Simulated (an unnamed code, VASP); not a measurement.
One calculation of C, two programs

```
CELL_PARAMETERS angstrom
0.00000 3.55380 -3.55380
-3.55380 0.00000 -3.55380
-3.55380 3.55380 0.00000
ATOMIC_POSITIONS crystal
C 0.25000 0.75000 0.25000
C 0.75000 0.25000 0.25000
C 0.25000 0.25000 0.25000
C 0.75000 0.75000 0.75000
C 0.25000 0.75000 0.75000
C 0.75000 0.25000 0.75000
C 0.25000 0.25000 0.75000
C 0.87500 0.37500 0.37500
C 0.37500 0.37500 0.37500
C 0.85042 0.85042 0.47104
C 0.37500 0.87500 0.37500
C 0.87500 0.37500 0.87500
C 0.37500 0.37500 0.87500
C 0.87500 0.87500 0.87500
C 0.37500 0.87500 0.87500
```

Change from the starting cell: C vacancy; atom 10 moved -0.125 of the way to it and +0.350 Å across, host rigid.

Alike in both runs: task single point; functional PBEsol; k mesh 6 × 6 × 6; occupations gaussian, width 0.05 eV; no spin polarisation.

|  | VASP | unnamed code |
| --- | --- | --- |
| version | VASP 6.6.1 | unnamed code |
| potentials or method | VASP PAW PBE potentials, release 64 (C) | scalar-relativistic, plane waves, PAW |
| plane-wave cutoff (eV) | 520 | 420 |
| valence electrons in the cell | 60 | 60 |

```tsv
	VASP	unnamed code	unnamed code less VASP
gap on the k mesh at the Fermi level (eV)	none	none	-
pressure (GPa)	9.5	8.3	-1.20
traceless stress, the component that is largest in VASP (GPa)	-15.98	-15.73	+0.247
rms of the force components (eV/Å)	5.644	5.582	-0.0622
```

VASP's potentials were made for PBE, not for PBEsol, and the unnamed code warns of the same on its side. Atom by atom the forces differ by 0.066 eV/Å (rms over components). A gap of «none» marks a metal or a gap that the smearing closes.

Run times:

- unnamed code: 13 s of wall time on 4 threads of an Arm Neoverse N1, started by `dft run input.yaml --threads 4 --pin off --max-ram 8192MiB --backend cpu --events-out ev --progress --plain --runs-dir out`.

Each run was timed once on a shared host, so it is rough. A run may also have computed things that aren't shown. The unnamed code was a development build.
